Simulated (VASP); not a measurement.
# Hf3N4 in VASP: relaxation of the atoms with PBEsol

Aim: the relaxation of the atoms of Hf3N4 with PBEsol.

Program: VASP 6.6.1. These are calculated values, not measurements. Logs are shortened: lines on timing, memory, paths and dates and some standing lists are left out, and cuts for length are marked.

## (1) The cell of the first run

The cell holds a slab with vacuum, 7 atoms: a = 3.183 Å, b = 3.183 Å, c = 24.797 Å, α = 90.00°, β = 90.00°, γ = 120.00°.

## (2) Relaxation of the atoms, PBEsol

Input file INCAR:

```
  ALGO = Normal
  DIPOL = 0.5 0.5 0.500
  EDIFF = 1E-6
  EDIFFG = -0.03
  ENCUT = 520
  GGA = PS
  IBRION = 2
  IDIPOL = 3
  ISIF = 2
  ISMEAR = 0
  LASPH = T
  LCHARG = F
  LDIPOL = T
  LREAL = F
  LWAVE = F
  NELM = 80
  NSW = 90
  PREC = Accurate
  SIGMA = 0.1
```

Input file KPOINTS:

```
k-points
0
Gamma
  9 9 1
```

Input file POSCAR:

```
Hf3N4
1.0
    3.1830776023      0.0000000000      0.0000000000
   -1.5915388012      2.7566260658      0.0000000000
    0.0000000000      0.0000000000     24.7969159374
N Hf
4 3
Selective dynamics
Direct
    0.3333333333      0.6666666667      0.3427845633  F F F
    0.0000000000      0.0000000000      0.4475948544  F F F
    0.6666666667      0.3333333333      0.5524051456  T T T
    0.3333333333      0.6666666667      0.6572154367  T T T
    0.6666666667      0.3333333333      0.3951897088  F F F
    0.3333333333      0.6666666667      0.5000000000  T T T
    0.0000000000      0.0000000000      0.6048102912  T T T
```

Potentials or basis: VASP PAW PBE potentials, release 64 (N, Hf_pv).

Started as:

```
$ cat potpaw_PBE.64/N/POTCAR potpaw_PBE.64/Hf_pv/POTCAR > POTCAR
$ mpirun -np 1 vasp_std > vasp.out
```

OUTCAR:

```text
EDIFF = 1E-6
   EDIFFG = -0.03
   ENCUT = 520
   GGA = PS
   IBRION = 2
   ISIF = 2
   ISMEAR = 0
   LASPH = T
   LREAL = F
   NELM = 80
   NSW = 90
   PREC = Accurate

 ion  position               nearest neighbor table
   1  0.333  0.667  0.343-   5 2.25   5 2.25   5 2.25
   2  0.000  0.000  0.448-   6 2.25   5 2.25   6 2.25   5 2.25   6 2.25   5 2.25
   3  0.667  0.333  0.552-   6 2.25   6 2.25   7 2.25   7 2.25   7 2.25   6 2.25
   4  0.333  0.667  0.657-   7 2.25   7 2.25   7 2.25
   5  0.667  0.333  0.395-   1 2.25   1 2.25   1 2.25   2 2.25   2 2.25   2 2.25   6 3.18   6 3.18
                             6 3.18
   6  0.333  0.667  0.500-   3 2.25   3 2.25   2 2.25   2 2.25   2 2.25   3 2.25   5 3.18   5 3.18
                             7 3.18   7 3.18   7 3.18   5 3.18
   7  0.000  0.000  0.605-   4 2.25   4 2.25   4 2.25   3 2.25   3 2.25   3 2.25   6 3.18   6 3.18
                             6 3.18

  LATTYP: Found a hexagonal cell.
 ALAT       =     3.1830776023
 C/A-ratio  =     7.7902329241

  Lattice vectors:

 A1 = (   3.1830776023,   0.0000000000,   0.0000000000)
 A2 = (  -1.5915388012,   2.7566260658,   0.0000000000)
 A3 = (   0.0000000000,   0.0000000000,  24.7969159374)

Analysis of symmetry for initial positions (statically):
=====================================================================
 Subroutine PRICEL returns:
 Original cell was already a primitive cell.

 Routine SETGRP: Setting up the symmetry group for a
 hexagonal supercell.

 Subroutine GETGRP returns: Found 12 space group operations
 (whereof  6 operations were pure point group operations)
 out of a pool of 24 trial point group operations.

The static configuration has the point symmetry C_3v.
 The point group associated with its full space group is D_3d.

Analysis of symmetry for dynamics (positions and initial velocities):
=====================================================================
 Subroutine PRICEL returns:
 Original cell was already a primitive cell.

 Routine SETGRP: Setting up the symmetry group for a
 hexagonal supercell.

 Subroutine GETGRP returns: Found 12 space group operations
 (whereof  6 operations were pure point group operations)
 out of a pool of 24 trial point group operations.

The dynamic configuration has the point symmetry C_3v.
 The point group associated with its full space group is D_3d.

Analysis of constrained symmetry for selective dynamics:
=====================================================================
 Subroutine PRICEL returns:
 Original cell was already a primitive cell.

 Routine SETGRP: Setting up the symmetry group for a
 hexagonal supercell.

 Subroutine GETGRP returns: Found  6 space group operations
 (whereof  6 operations were pure point group operations)
 out of a pool of 24 trial point group operations.

The constrained configuration has the point symmetry C_3v.

 Subroutine INISYM returns: Found  6 space group operations
 (whereof  6 operations are pure point group operations),
 and found     1 'primitive' translations

----------------------------------------------------------------------------------------

                                     Primitive cell

  volume of cell :     217.5819

  direct lattice vectors                    reciprocal lattice vectors
     3.183077602  0.000000000  0.000000000     0.314161364  0.181381148  0.000000000
    -1.591538801  2.756626066  0.000000000     0.000000000  0.362762296  0.000000000
     0.000000000  0.000000000 24.796915937     0.000000000  0.000000000  0.040327596

  length of vectors
     3.183077602  3.183077602 24.796915937     0.362762296  0.362762296  0.040327596

  position of ions in fractional coordinates (direct lattice)
     0.333333333  0.666666667  0.342784563
     0.000000000  0.000000000  0.447594854
     0.666666667  0.333333333  0.552405146
     0.333333333  0.666666667  0.657215437
     0.666666667  0.333333333  0.395189709
     0.333333333  0.666666667  0.500000000
     0.000000000  0.000000000  0.604810291

  ion indices of the primitive-cell ions
   primitive index   ion index
                 1           1
                 2           2
                 3           3
                 4           4
                 5           5
                 6           6
                 7           7

----------------------------------------------------------------------------------------

 KPOINTS: k-points

Automatic generation of k-mesh.
 Grid dimensions read from file:
 generate k-points for:    9    9    1

 Generating k-lattice:

  Cartesian coordinates                     Fractional coordinates (reciprocal lattice)
     0.034906818  0.020153461  0.000000000     0.111111111  0.000000000  0.000000000
     0.000000000  0.040306922  0.000000000     0.000000000  0.111111111  0.000000000
     0.000000000  0.000000000  0.040327596     0.000000000  0.000000000  1.000000000

  Length of vectors
     0.040306922  0.040306922  0.040327596

  Shift w.r.t. Gamma in fractional coordinates (k-lattice)
     0.000000000  0.000000000  0.000000000

 Subroutine IBZKPT returns following result:
 ===========================================

 Found     12 irreducible k-points:

 Following reciprocal coordinates:
            Coordinates               Weight
  0.000000  0.000000  0.000000      1.000000
  0.111111 -0.000000  0.000000      6.000000
  0.222222  0.000000  0.000000      6.000000
  0.333333  0.000000  0.000000      6.000000
  0.444444  0.000000  0.000000      6.000000
  0.111111  0.111111  0.000000      6.000000
  0.222222  0.111111  0.000000     12.000000
  0.333333  0.111111  0.000000     12.000000
  0.444444  0.111111  0.000000      6.000000
  0.222222  0.222222  0.000000      6.000000
  0.333333  0.222222  0.000000     12.000000
  0.333333  0.333333  0.000000      2.000000
   k-points           NKPTS =     12   k-points in BZ     NKDIM =     12   number of bands    NBANDS=     30
   number of dos      NEDOS =    301   number of ions     NIONS =      7
   total plane-waves  NPLWV = 110592
   dimension x,y,z NGX =    24 NGY =   24 NGZ =  192
   dimension x,y,z NGXF=    48 NGYF=   48 NGZF=  384
   ions per type =               4   3
   NGX,Y,Z   is equivalent  to a cutoff of  12.53, 12.53, 12.87 a.u.
   NGXF,Y,Z  is equivalent  to a cutoff of  25.07, 25.07, 25.74 a.u.
 SYSTEM =  unknown system
   PREC   = accura    normal or accurate (medium, high low for compatibility)
   ISTART =      0    job   : 0-new  1-cont  2-samecut
   ICHARG =      2    charge: 1-file 2-atom 10-const
   ISPIN  =      1    spin polarized calculation?
   LNONCOLLINEAR =      F non collinear calculations
   LSORBIT =      F    spin-orbit coupling
   LASPH  =      T    aspherical Exc in radial PAW
   ENCUT  =  520.0 eV  38.22 Ry    6.18 a.u.   5.92  5.92 46.11*2*pi/ulx,y,z
   NELM   =     80;   NELMIN=  2; NELMDL= -5     # of ELM steps
   EDIFF  = 0.1E-05   stopping-criterion for ELM
   LREAL  =      F    real-space projection
   EDIFFG = -.3E-01   stopping-criterion for IOM
   NSW    =     90    number of steps for IOM
   IBRION =      2    ionic relax: 0-MD 1-quasi-New 2-CG
   NFREE  =      1    steps in history (QN), initial steepest desc. (CG)
   ISIF   =      2    stress and relaxation
   ISYM   =      2    0-nonsym 1-usesym 2-fastsym
   POTIM  = 0.5000    time-step for ionic-motion
   TEBEG  =    0.0;   TEEND  =   0.0 temperature during run
   PSTRESS=    0.0 pullay stress
   NELECT =      50.0000    total number of electrons
   NUPDOWN=      -1.0000    fix difference up-down
   EMIN   =  10.00;   EMAX   =-10.00  energy-range for DOS
   EFERMI =   0.00;   METHOD = LEGACY
   ISMEAR =     0;   SIGMA  =   0.10  broadening in eV -4-tet -1-fermi 0-gaus
   EFERMI_NEDOS =   21; number of points for ismear=-14 and -15
   IALGO  =     38    algorithm
   IMIX   =      4    mixing-type and parameters
     AMIX     =   0.40;   BMIX     =  1.00
     AMIX_MAG =   1.60;   BMIX_MAG =  1.00
  volume/ion in A,a.u.               =      31.08       209.76
  Fermi-wavevector in a.u.,A,eV,Ry     =   1.002745  1.894914 13.680629  1.005498
  Thomas-Fermi vector in A             =   2.135252
   LORBIT       =      0    0 simple, 1 ext, 2 COOP (PROOUT), +10 PAW based schemes
   GGA     = PS    functional components
   LHFCALC =     F    Hartree Fock is set to
   AEXX    =    0.0000 exact exchange contribution
   IVDW    =     0    specifies the selected vdW correction
   LEPSILON=     F    determine dielectric tensor
   LRPA    =     F    only Hartree local field effects (RPA)
 conjugate gradient relaxation of ions
 non-spin polarized calculation
 Gauss-broadening in eV      SIGMA  =   0.10
  energy-cutoff  :      520.00
  volume of cell :      217.58
 maximum number of plane-waves:      5892
 NGX is ok and might be reduce to    24
   NGX = 11   NGY = 11   NGZ = 93

--------------------------------------- Ionic step        1  -------------------------------------------

 number of electron      50.0000011 magnetization

 Free energy of the ion-electron system (eV)
  ---------------------------------------------------
  ext. energy  EPLUGINS =         0.00000000
  ---------------------------------------------------
  free energy    TOTEN  =       -73.28352674 eV

  energy without entropy =      -73.26535077  energy(sigma->0) =      -73.27443876

------------------------ aborting loop because EDIFF is reached ----------------------------------------

 vacuum level on the upper side and lower side of the slab       (xc-potential included)        -0.217        -0.216

  FORCE on cell =-STRESS in cart. coord.  units (eV):
  Direction    XX          YY          ZZ          XY          YZ          ZX
  --------------------------------------------------------------------------------------
  -------------------------------------------------------------------------------------
  Total       -1.8728490     -1.8728490     -9.1855294      0.0000000      0.0000000     -0.0000000
  in kB      -13.7908357    -13.7908357    -67.6381967      0.0000000      0.0000000     -0.0000000
  external PRESSURE =     -31.7399560 kB  Pullay stress =       0.0000000 kB
[... 22 lines left out ...]
  FREE ENERGIE OF THE ION-ELECTRON SYSTEM (eV)
  ---------------------------------------------------
  free  energy   TOTEN  =       -73.2835267406 eV

  energy  without entropy=      -73.2653507704  energy(sigma->0) =      -73.27443876

 dipolmoment           0.000000      0.000000      0.001874 electrons x Angstroem

--------------------------------------- Ionic step        2  -------------------------------------------

 number of electron      50.0000011 magnetization

------------------------ aborting loop because EDIFF is reached ----------------------------------------
[... 71 lines left out ...]
  FREE ENERGIE OF THE ION-ELECTRON SYSTEM (eV)
  ---------------------------------------------------
  free  energy   TOTEN  =       -75.1194563858 eV

  energy  without entropy=      -75.1113940840  energy(sigma->0) =      -75.11542523

[... ionic steps 4 to 9 ...]

--------------------------------------- Ionic step       10  -------------------------------------------

 number of electron      50.0000011 magnetization

------------------------ aborting loop because EDIFF is reached ----------------------------------------
[... 77 lines left out ...]
--------------------------------------- Ionic step       12  -------------------------------------------

 number of electron      50.0000010 magnetization

 dipolmoment           0.000000      0.000000     -0.090347 electrons x Angstroem

 Free energy of the ion-electron system (eV)
  ---------------------------------------------------
  ext. energy  EPLUGINS =         0.00000000
  ---------------------------------------------------
  free energy    TOTEN  =       -75.14782092 eV

  energy without entropy =      -75.13910135  energy(sigma->0) =      -75.14346114

 E-fermi :  -2.2791     XC(G=0):  -5.1520

 val. band max:       -2.3878152746   @ k =   0.4444   0.0000   0.0000
 cond. band min:      -2.2732462836   @ k =   0.0000   0.0000   0.0000
 fundamental gap:      0.1145689909
 Fermi energy:        -2.2791188896

 k-point     1 :       0.0000    0.0000    0.0000
  band No.  band energies     occupation
      1     -33.8903      2.00000
      2     -33.3577      2.00000
      3     -33.3577      2.00000
      4     -32.4773      2.00000
      5     -32.1399      2.00000
      6     -31.9964      2.00000
[... 385 lines left out ...]
     29       1.2175      0.00000
     30       1.5153      0.00000

------------------------ aborting loop because EDIFF is reached ----------------------------------------

 vacuum level on the upper side and lower side of the slab       (xc-potential included)        -0.921         0.904

  FORCE on cell =-STRESS in cart. coord.  units (eV):
  Direction    XX          YY          ZZ          XY          YZ          ZX
  --------------------------------------------------------------------------------------
  -------------------------------------------------------------------------------------
  Total        2.4375063      2.4375063     -4.6438412     -0.0000000      0.0000000      0.0000000
  in kB       17.9487236     17.9487236    -34.1952031     -0.0000000      0.0000000      0.0000000
  external PRESSURE =       0.5674147 kB  Pullay stress =       0.0000000 kB
[... 22 lines left out ...]
  FREE ENERGIE OF THE ION-ELECTRON SYSTEM (eV)
  ---------------------------------------------------
  free  energy   TOTEN  =       -75.1478209178 eV

  energy  without entropy=      -75.1391013528  energy(sigma->0) =      -75.14346114

 reached required accuracy - stopping structural energy minimisation

 vacuum level on the upper side and lower side of the slab         3.972         5.837
```

Run time: 12 min. Hardware: 1 thread of Intel Xeon Platinum 8375C at 2.90GHz (Ice Lake), shared host; peak memory 0.36 GiB.

What came out:

```
Free energy               : -75.1478 eV
Energy gained by relaxing : 266.3 meV/atom
Ionic steps               : 12
```

The path:
```tsv
step	energy change (eV)	largest force on free atoms (eV/Å)	pressure (GPa)
1	0.0000	6.8305	-3.17
2	-1.7902	1.5582	0.02
3	-1.8359	0.9504	-0.64
4	-1.8360	0.9466	-0.73
5	-1.8488	0.5627	-0.48
6	-1.8546	0.1846	-0.59
7	-1.8569	0.1406	-0.53
8	-1.8592	0.1611	-0.38
9	-1.8613	0.1193	-0.26
10	-1.8638	0.1396	0.07
11	-1.8631	0.2027	0.03
12	-1.8643	0.0038	0.06
```

Final structure:
```cif
data_structure
_symmetry_space_group_name_H-M 'P 1'
_symmetry_Int_Tables_number 1
_cell_length_a 3.1831
_cell_length_b 3.1831
_cell_length_c 24.7969
_cell_angle_alpha 90.000
_cell_angle_beta 90.000
_cell_angle_gamma 120.000
_cell_volume 217.58
loop_
_atom_site_label
_atom_site_type_symbol
_atom_site_fract_x
_atom_site_fract_y
_atom_site_fract_z
_atom_site_occupancy
N1 N 0.33333 0.66667 0.34278 1
N2 N 0.00000 0.00000 0.44759 1
N3 N 0.66667 0.33333 0.54809 1
N4 N 0.33333 0.66667 0.64541 1
Hf1 Hf 0.66667 0.33333 0.39519 1
Hf2 Hf 0.33333 0.66667 0.50038 1
Hf3 Hf 0.00000 0.00000 0.61377 1
```

Caveat: the PAW data sets were made with another functional, which shifts forces and pressure a little; spin-orbit coupling is left out, which moves the levels of the heavy elements.
